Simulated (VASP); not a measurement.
MgO:

```
Mg O
1.0
     2.92306    0.00000    0.00000
    -1.46153    2.53144    0.00000
     0.00000    0.00000    5.09210
Mg O
2 2
Cartesian
  0.0000 0.0000 0.0000
  0.0000 0.0000 2.5461
  0.0000 1.6876 1.2730
  1.4615 0.8438 3.8191
```

Program: VASP 6.6.1. Alike in all runs: task single point; no spin polarisation; cell as given; k mesh 6 × 6 × 4; cutoff (eV) 520; smearing gaussian 0.01 eV.

Order these runs on this cell by their pressure, lowest first.
A. level r2SCAN; potentials or basis VASP PAW PBE potentials, release 64 (Mg, O)
B. level PBE; potentials or basis VASP PAW PBE potentials, release 64 (Mg, O)
C. level LDA; potentials or basis VASP PAW LDA potentials, release 64 (Mg, O)

C (-6.7 GPa), A (-1.1 GPa), B (5.0 GPa).

Caveats: the PAW data sets were made with another functional, which shifts forces and pressure a little (at least some runs); the cell stands under pressure (at least some runs); the cell stands under tension (at least some runs).

Wall times with 4 atoms in the input: LDA single point, 7.4 s; PBE single point, 9.1 s; r2SCAN single point, 45 s. They ran on one MPI rank of Intel Xeon 6975P-C (Granite Rapids). Each time covers all that its run computed. The hosts were shared with other jobs, which can slow a run.
